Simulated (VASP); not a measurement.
# Ni (Fm-3m) in VASP: further runs

Ni is run at these levels: LDA; tasks: single point.

Everything below comes from runs of VASP 6.6.1. Logs are shortened: lines on timing, memory, paths and dates and some standing lists are left out, and cuts for length are marked.

### Step 1. The cell of the first run

It takes space group Fm-3m (No. 225, cubic). Conventional cell: a = 3.524 Å, b = 3.524 Å, c = 3.524 Å, α = 90.00°, β = 90.00°, γ = 90.00°. Ni (site symmetry m-3m) has 12 Ni at 2.49 Å within 3.3 Å.

### Step 2. Single point, LDA, collinear spin, ferromagnetic start

Contents of INCAR:

```
ALGO = Normal ; EDIFF = 1E-7
ENCUT = 520 ; ISIF = 2
ISMEAR = -1 ; ISPIN = 2
LASPH = True ; LCHARG = True
LELF = True ; LMAXMIX = 4
LORBIT = 11 ; LREAL = False
LVHAR = True ; LWAVE = False
MAGMOM = 0.88 ; NBANDS = 15
NELM = 150 ; NUPDOWN = 0.88
PREC = Accurate ; SIGMA = 0.1
```

Contents of KPOINTS:

```
k-points
0
Gamma
  16 16 16
```

Contents of POSCAR:

```
Ni
1.0
    0.0000000000      1.7619350000      1.7619350000
    1.7619350000      0.0000000000      1.7619350000
    1.7619350000      1.7619350000      0.0000000000
Ni
1
Direct
    0.0000000000      0.0000000000      0.0000000000
```

Potentials or basis: VASP PAW LDA potentials, release 64 (Ni).

The run is started by

```
> cat potpaw_LDA.64/Ni/POTCAR > POTCAR
> mpirun -np 1 vasp_std > vasp.out
```

OUTCAR:

```text
EDIFF = 1E-7
   ENCUT = 520
   ISIF = 2
   ISMEAR = -1
   ISPIN = 2
   LASPH = True
   LORBIT = 11
   LREAL = False
   NELM = 150
   NUPDOWN = 0.88
   PREC = Accurate

 ion  position               nearest neighbor table
   1  0.000  0.000  0.000-

  LATTYP: Found a face centered cubic cell.
 ALAT       =     3.5238700000

  Lattice vectors:

 A1 = (   0.0000000000,   1.7619350000,   1.7619350000)
 A2 = (   1.7619350000,   0.0000000000,   1.7619350000)
 A3 = (   1.7619350000,   1.7619350000,   0.0000000000)

Analysis of symmetry for initial positions (statically):
=====================================================================
 Subroutine PRICEL returns:
 Original cell was already a primitive cell.

 Routine SETGRP: Setting up the symmetry group for a
 face centered cubic supercell.

 Subroutine GETGRP returns: Found 48 space group operations
 (whereof 48 operations were pure point group operations)
 out of a pool of 48 trial point group operations.

The static configuration has the point symmetry O_h .

Analysis of symmetry for dynamics (positions and initial velocities):
=====================================================================
 Subroutine PRICEL returns:
 Original cell was already a primitive cell.

 Routine SETGRP: Setting up the symmetry group for a
 face centered cubic supercell.

 Subroutine GETGRP returns: Found 48 space group operations
 (whereof 48 operations were pure point group operations)
 out of a pool of 48 trial point group operations.

The dynamic configuration has the point symmetry O_h .

Analysis of structural, dynamic, and magnetic symmetry:
=====================================================================
 Subroutine PRICEL returns:
 Original cell was already a primitive cell.

 Routine SETGRP: Setting up the symmetry group for a
 face centered cubic supercell.

 Subroutine GETGRP returns: Found 48 space group operations
 (whereof 48 operations were pure point group operations)
 out of a pool of 48 trial point group operations.

The overall configuration has the point symmetry O_h .

 Subroutine INISYM returns: Found 48 space group operations
 (whereof 48 operations are pure point group operations),
 and found     1 'primitive' translations

----------------------------------------------------------------------------------------

                                     Primitive cell

  volume of cell :      10.9396

  direct lattice vectors                    reciprocal lattice vectors
     0.000000000  1.761935000  1.761935000    -0.283778914  0.283778914  0.283778914
     1.761935000  0.000000000  1.761935000     0.283778914 -0.283778914  0.283778914
     1.761935000  1.761935000  0.000000000     0.283778914  0.283778914 -0.283778914

  length of vectors
     2.491752373  2.491752373  2.491752373     0.491519496  0.491519496  0.491519496

  position of ions in fractional coordinates (direct lattice)
     0.000000000  0.000000000  0.000000000

  ion indices of the primitive-cell ions
   primitive index   ion index
                 1           1

----------------------------------------------------------------------------------------

 KPOINTS: k-points

Automatic generation of k-mesh.
 Grid dimensions read from file:
 generate k-points for:   16   16   16

 Generating k-lattice:

  Cartesian coordinates                     Fractional coordinates (reciprocal lattice)
    -0.017736182  0.017736182  0.017736182     0.062500000  0.000000000  0.000000000
     0.017736182 -0.017736182  0.017736182     0.000000000  0.062500000  0.000000000
     0.017736182  0.017736182 -0.017736182     0.000000000  0.000000000  0.062500000

  Length of vectors
     0.030719969  0.030719969  0.030719969

  Shift w.r.t. Gamma in fractional coordinates (k-lattice)
     0.000000000  0.000000000  0.000000000

 Subroutine IBZKPT returns following result:
 ===========================================

 Found    145 irreducible k-points:

 Following reciprocal coordinates:
            Coordinates               Weight
  0.000000  0.000000  0.000000      1.000000
  0.062500  0.000000  0.000000      8.000000
  0.125000  0.000000  0.000000      8.000000
  0.187500  0.000000  0.000000      8.000000
  0.250000  0.000000  0.000000      8.000000
  0.312500  0.000000  0.000000      8.000000
[... 16 lines left out ...]
 -0.125000  0.062500  0.000000     24.000000
 -0.062500  0.062500  0.000000     12.000000
 [... further k-points ...]
   k-points           NKPTS =    145   k-points in BZ     NKDIM =    145   number of bands    NBANDS=     15
   number of dos      NEDOS =    301   number of ions     NIONS =      1
   total plane-waves  NPLWV =   8000
   dimension x,y,z NGX =    20 NGY =   20 NGZ =   20
   dimension x,y,z NGXF=    40 NGYF=   40 NGZF=   40
   ions per type =               1
   NGX,Y,Z   is equivalent  to a cutoff of  13.34, 13.34, 13.34 a.u.
   NGXF,Y,Z  is equivalent  to a cutoff of  26.69, 26.69, 26.69 a.u.
 SYSTEM =  unknown system
   PREC   = accura    normal or accurate (medium, high low for compatibility)
   ISTART =      0    job   : 0-new  1-cont  2-samecut
   ICHARG =      2    charge: 1-file 2-atom 10-const
   ISPIN  =      2    spin polarized calculation?
   LNONCOLLINEAR =      F non collinear calculations
   LSORBIT =      F    spin-orbit coupling
   LASPH  =      T    aspherical Exc in radial PAW
   ENCUT  =  520.0 eV  38.22 Ry    6.18 a.u.   4.63  4.63  4.63*2*pi/ulx,y,z
   NELM   =    150;   NELMIN=  2; NELMDL= -5     # of ELM steps
   EDIFF  = 0.1E-06   stopping-criterion for ELM
   LREAL  =      F    real-space projection
   EDIFFG = 0.1E-05   stopping-criterion for IOM
   NSW    =      0    number of steps for IOM
   IBRION =     -1    ionic relax: 0-MD 1-quasi-New 2-CG
   NFREE  =      0    steps in history (QN), initial steepest desc. (CG)
   ISIF   =      2    stress and relaxation
   ISYM   =      2    0-nonsym 1-usesym 2-fastsym
   POTIM  = 0.5000    time-step for ionic-motion
   TEBEG  =    0.0;   TEEND  =   0.0 temperature during run
   PSTRESS=    0.0 pullay stress
   NELECT =      10.0000    total number of electrons
   NUPDOWN=       0.8800    fix difference up-down
   EMIN   =  10.00;   EMAX   =-10.00  energy-range for DOS
   EFERMI =   0.00;   METHOD = LEGACY
   ISMEAR =    -1;   SIGMA  =   0.10  broadening in eV -4-tet -1-fermi 0-gaus
   EFERMI_NEDOS =   21; number of points for ismear=-14 and -15
   IALGO  =     38    algorithm
   IMIX   =      4    mixing-type and parameters
     AMIX     =   0.40;   BMIX     =  1.00
     AMIX_MAG =   1.60;   BMIX_MAG =  1.00
  volume/ion in A,a.u.               =      10.94        73.82
  Fermi-wavevector in a.u.,A,eV,Ry     =   1.588821  3.002436 34.345893  2.524352
  Thomas-Fermi vector in A             =   2.687765
   LORBIT       =     11    0 simple, 1 ext, 2 COOP (PROOUT), +10 PAW based schemes
   GGA     = CA    functional components
   LHFCALC =     F    Hartree Fock is set to
   AEXX    =    0.0000 exact exchange contribution
   IVDW    =     0    specifies the selected vdW correction
   LEPSILON=     F    determine dielectric tensor
   LRPA    =     F    only Hartree local field effects (RPA)
 spin polarized calculation
  energy-cutoff  :      520.00
  volume of cell :       10.94
 maximum number of plane-waves:       306
   NGX =  9   NGY =  9   NGZ =  9

 number of electron      10.0000010 magnetization       0.8800001

 Free energy of the ion-electron system (eV)
  ---------------------------------------------------
  ext. energy  EPLUGINS =         0.00000000
  ---------------------------------------------------
  free energy    TOTEN  =        -6.49817449 eV

  energy without entropy =       -6.44617337  energy(sigma->0) =       -6.47217393

 E-fermi :   8.8740     XC(G=0): -13.5895

 val. band max:        9.6035497537   @ k =   0.4375   0.2500   0.0000
 cond. band min:       8.8880350462   @ k =   0.4375   0.1875   0.0625
 fundamental gap:     -0.7155147075
 Fermi energy:         9.7020396392

 spin component 1

 k-point     1 :       0.0000    0.0000    0.0000
  band No.  band energies     occupation
      1      -0.0388      1.00000
      2       6.4183      1.00000
      3       6.4183      1.00000
      4       6.4183      1.00000
      5       7.5392      1.00000
      6       7.5392      1.00000
      7      32.6611      0.00000
      8      36.3459      0.00000
      9      36.3459      0.00000
     10      36.3459      0.00000
     11      39.2636      0.00000
     12      39.2636      0.00000
     13      39.2636      0.00000
     14      42.5197      0.00000
     15      48.3839      0.00000

 k-point     2 :       0.0625    0.0000    0.0000
  band No.  band energies     occupation
      1       0.1134      1.00000
      2       6.3799      1.00000
      3       6.4521      1.00000
      4       6.4521      1.00000
      5       7.5251      1.00000
      6       7.5251      1.00000
      7      32.1162      0.00000
      8      34.6039      0.00000
      9      35.9780      0.00000
     10      35.9780      0.00000
     11      39.8087      0.00000
     12      39.8087      0.00000
     13      40.4134      0.00000
     14      43.6755      0.00000
     15      46.9432      0.00000
[... 365 lines left out ...]
      3       6.6010      1.00000
      4       6.6047      1.00000
      5       7.3862      1.00000
      6       7.5931      1.00000
      7      28.6734      0.00000
      8      31.4227      0.00000
      9      35.1258      0.00000
     10      37.0090      0.00000
     11      38.9979      0.00000
     12      40.0436      0.00000
     13      42.5137      0.00000
     14      44.0372      0.00000
     15      46.0576      0.00000

 k-point    24 :      -0.0625    0.0625    0.0000
  band No.  band energies     occupation
      1       0.3641      1.00000
      2       6.3095      1.00000
      3       6.5006      1.00000
      4       6.5190      1.00000
      5       7.4570      1.00000
      6       7.5546      1.00000
      7      31.2417      0.00000
      8      32.8045      0.00000
      9      35.1219      0.00000
     10      36.9260      0.00000
     11      39.4334      0.00000
     12      39.6399      0.00000
     13      42.5433      0.00000
     14      44.5034      0.00000
     15      45.0954      0.00000

 [... further k-points ...]

 spin component 2

 k-point     1 :       0.0000    0.0000    0.0000
  band No.  band energies     occupation
      1       0.0865      1.00000
      2       7.2616      1.00000
      3       7.2616      1.00000
      4       7.2616      1.00000
      5       8.3563      0.99439
      6       8.3563      0.99439
      7      32.7096      0.00000
      8      36.4892      0.00000
      9      36.4892      0.00000
     10      36.4892      0.00000
     11      39.5405      0.00000
     12      39.5405      0.00000
     13      39.5405      0.00000
     14      42.5673      0.00000
     15      48.6620      0.00000

 k-point     2 :       0.0625    0.0000    0.0000
  band No.  band energies     occupation
      1       0.2388      1.00000
      2       7.2184      1.00000
      3       7.2969      1.00000
      4       7.2969      1.00000
      5       8.3411      0.99518
      6       8.3411      0.99518
      7      32.2176      0.00000
      8      34.7474      0.00000
      9      36.1496      0.00000
     10      36.1496      0.00000
     11      40.0528      0.00000
     12      40.0528      0.00000
     13      40.5923      0.00000
     14      43.7758      0.00000
     15      47.2187      0.00000
[... 365 lines left out ...]
      3       7.4465      1.00000
      4       7.4525      1.00000
      5       8.1933      0.99890
      6       8.4163      0.98983
      7      28.9055      0.00000
      8      31.6075      0.00000
      9      35.2454      0.00000
     10      37.1931      0.00000
     11      39.1279      0.00000
     12      40.2616      0.00000
     13      42.8082      0.00000
     14      44.1632      0.00000
     15      46.3901      0.00000

 k-point    24 :      -0.0625    0.0625    0.0000
  band No.  band energies     occupation
      1       0.4902      1.00000
      2       7.1408      1.00000
      3       7.3484      1.00000
      4       7.3641      1.00000
      5       8.2682      0.99767
      6       8.3725      0.99341
      7      31.4006      0.00000
      8      32.9895      0.00000
      9      35.2568      0.00000
     10      37.0736      0.00000
     11      39.7044      0.00000
     12      39.7986      0.00000
     13      42.7086      0.00000
     14      44.7790      0.00000
     15      45.2645      0.00000

 [... further k-points ...]

------------------------ aborting loop because EDIFF is reached ----------------------------------------

  FORCE on cell =-STRESS in cart. coord.  units (eV):
  Direction    XX          YY          ZZ          XY          YZ          ZX
  --------------------------------------------------------------------------------------
  -------------------------------------------------------------------------------------
  Total       -1.0474826     -1.0474826     -1.0474826      0.0000000      0.0000000     -0.0000000
  in kB     -153.4114449   -153.4114449   -153.4114449      0.0000000      0.0000000     -0.0000000
  external PRESSURE =    -153.4114449 kB  Pullay stress =       0.0000000 kB

 VOLUME and BASIS-vectors are now :
 -----------------------------------------------------------------------------
  energy-cutoff  :      520.00
  volume of cell :       10.94
      direct lattice vectors                 reciprocal lattice vectors
     0.000000000  1.761935000  1.761935000    -0.283778914  0.283778914  0.283778914
     1.761935000  0.000000000  1.761935000     0.283778914 -0.283778914  0.283778914
     1.761935000  1.761935000  0.000000000     0.283778914  0.283778914 -0.283778914

 POSITION                                       TOTAL-FORCE (eV/Angst)
 -----------------------------------------------------------------------------------
      0.00000      0.00000      0.00000         0.000000      0.000000      0.000000
 -----------------------------------------------------------------------------------
    total drift:                                0.000000      0.000000      0.000000

  FREE ENERGIE OF THE ION-ELECTRON SYSTEM (eV)
  ---------------------------------------------------
  free  energy   TOTEN  =        -6.4981744878 eV

  energy  without entropy=       -6.4461733689  energy(sigma->0) =       -6.47217393

 total charge

# of ion       s       p       d       tot
------------------------------------------
    1        0.505   0.507   8.291   9.303

 magnetization (x)

# of ion       s       p       d       tot
------------------------------------------
    1        0.005   0.002   0.866   0.873
```

Wall time 22 s (1 thread of Intel Xeon 6975P-C (Granite Rapids), shared host); peak memory 0.15 GiB.

What came out:

```yaml
Free_energy: -6.4982 eV
Pressure: -15.3 GPa
Net_moment: 0.88 μB per cell
Site_moments: Ni +0.87 μB
Valence_electrons_inside_the_program's_atomic_spheres: Ni 9.30
```

Caveat: the total moment is fixed, so each spin has its own Fermi level.

### Step 3. Single point, LDA

Contents of INCAR:

```
PREC = Accurate
ENCUT = 600
EDIFF = 1E-6
ISMEAR = -1
SIGMA = 0.1
LREAL = False
LASPH = True
NELM = 120
ALGO = Normal
ISIF = 2
LWAVE = False
LCHARG = True
GGA = CA
LELF = True
LVHAR = True
NBANDS = 11
GGA_COMPAT = False
```

Contents of KPOINTS:

```
regular mesh
0
Gamma
  16 16 16
```

POSCAR is that of step 2.

Potentials or basis: VASP PAW LDA potentials, release 64 (Ni).

The run is started by

```
> cat potpaw_LDA.64/Ni/POTCAR > POTCAR
> mpirun -np 1 vasp_std > vasp.out
```

OUTCAR:

```text
PREC = Accurate
   ENCUT = 600
   EDIFF = 1E-6
   ISMEAR = -1
   LREAL = False
   LASPH = True
   NELM = 120
   ISIF = 2
   GGA = CA

 ion  position               nearest neighbor table
   1  0.000  0.000  0.000-

  LATTYP: Found a face centered cubic cell.
 ALAT       =     3.5238700000

  Lattice vectors:

 A1 = (   0.0000000000,   1.7619350000,   1.7619350000)
 A2 = (   1.7619350000,   0.0000000000,   1.7619350000)
[... 512 lines left out ...]
      9      35.1883      0.00000
     10      36.9995      0.00000
     11      39.5983      0.00000

 [... further k-points ...]

------------------------ aborting loop because EDIFF is reached ----------------------------------------

  FORCE on cell =-STRESS in cart. coord.  units (eV):
  Direction    XX          YY          ZZ          XY          YZ          ZX
  --------------------------------------------------------------------------------------
  -------------------------------------------------------------------------------------
  Total       -1.2389612     -1.2389612     -1.2389612      0.0000000      0.0000000     -0.0000000
  in kB     -181.4548709   -181.4548709   -181.4548709      0.0000000      0.0000000     -0.0000000
  external PRESSURE =    -181.4548709 kB  Pullay stress =       0.0000000 kB

 VOLUME and BASIS-vectors are now :
 -----------------------------------------------------------------------------
  energy-cutoff  :      600.00
  volume of cell :       10.94
      direct lattice vectors                 reciprocal lattice vectors
     0.000000000  1.761935000  1.761935000    -0.283778914  0.283778914  0.283778914
     1.761935000  0.000000000  1.761935000     0.283778914 -0.283778914  0.283778914
     1.761935000  1.761935000  0.000000000     0.283778914  0.283778914 -0.283778914

 POSITION                                       TOTAL-FORCE (eV/Angst)
 -----------------------------------------------------------------------------------
      0.00000      0.00000      0.00000        -0.000000     -0.000000      0.000000
 -----------------------------------------------------------------------------------
    total drift:                                0.000000      0.000000      0.000000

  FREE ENERGIE OF THE ION-ELECTRON SYSTEM (eV)
  ---------------------------------------------------
  free  energy   TOTEN  =        -6.5320906228 eV

  energy  without entropy=       -6.4410720405  energy(sigma->0) =       -6.48658133
```

OSZICAR:

```text
N       E                     dE             d eps       ncg     rms          rms(c)
DAV:   1     0.320430074582E+02    0.32043E+02   -0.53887E+03  3257   0.139E+03
DAV:   2    -0.649737787725E+01   -0.38540E+02   -0.36480E+02  3282   0.186E+02
DAV:   3    -0.765487140350E+01   -0.11575E+01   -0.11480E+01  3619   0.373E+01
DAV:   4    -0.766500201234E+01   -0.10131E-01   -0.10127E-01  3552   0.312E+00
DAV:   5    -0.766523635680E+01   -0.23434E-03   -0.23434E-03  3640   0.467E-01    0.995E+00
DAV:   6    -0.696509342942E+01    0.70014E+00   -0.17306E+01  3813   0.588E+01    0.631E+00
DAV:   7    -0.655379964816E+01    0.41129E+00   -0.32812E+00  3796   0.238E+01    0.162E+00
DAV:   8    -0.653458544075E+01    0.19214E-01   -0.27191E-02  4630   0.156E+00    0.477E-01
DAV:   9    -0.653209637465E+01    0.24891E-02   -0.21837E-03  4593   0.324E-01    0.519E-02
DAV:  10    -0.653208614323E+01    0.10231E-04   -0.40001E-05  4407   0.474E-02    0.408E-02
DAV:  11    -0.653209063088E+01   -0.44877E-05   -0.24200E-06  3410   0.150E-02    0.227E-03
DAV:  12    -0.653209062277E+01    0.81109E-08   -0.59632E-08  1751   0.226E-03
   1 F= -.65320906E+01 E0= -.64865813E+01  d E =-.910186E-01
```

stdout:

```text
POSCAR found type information on POSCAR Ni
 POSCAR found :  1 types and       1 ions
 scaLAPACK will be used
 LDA part: xc-table for (Slater(with rela. corr.)+CA(PZ))
 , standard interpolation
 POSCAR, INCAR and KPOINTS ok, starting setup
 FFT: planning ... GRIDC
 FFT: planning ... GRID_SOFT
 FFT: planning ... GRID
 WAVECAR not read
 entering main loop
```

Wall time 30 s (1 thread of Intel Xeon Platinum 8259CL at 2.50GHz (Skylake/Cascade Lake), shared host); peak memory 0.13 GiB.

What came out:

| Property | Result |
| --- | --- |
| Free energy | -6.5321 eV |
| Pressure | -18.1 GPa |
| Band gap on the k mesh | zero (band 5 reaches 8.95 eV, above the bottom of band 6 at 8.01 eV) |

Levels at points of the mesh, in eV from the Fermi level:
```
           k point  band 1  band 2  band 3  band 4  band 5  band 6  band 7  band 8  band 9  band 10
(0.00, 0.00, 0.00)   -8.79   -1.88   -1.88   -1.88   -0.76   -0.76   23.86   27.60   27.60    27.60
(0.50, 0.00, 0.00)   -4.43   -1.91   -1.91   -0.10   -0.04   -0.04    6.00   22.38   24.65    24.65
(0.50, 0.50, 0.00)   -4.25   -3.70   -0.04    0.14    0.14    2.61    9.50   14.89   14.89    20.00
```

Caveat: the run has no spin polarisation. Spin polarisation is off, so any magnetic state and its effect on volume and gap are missing.
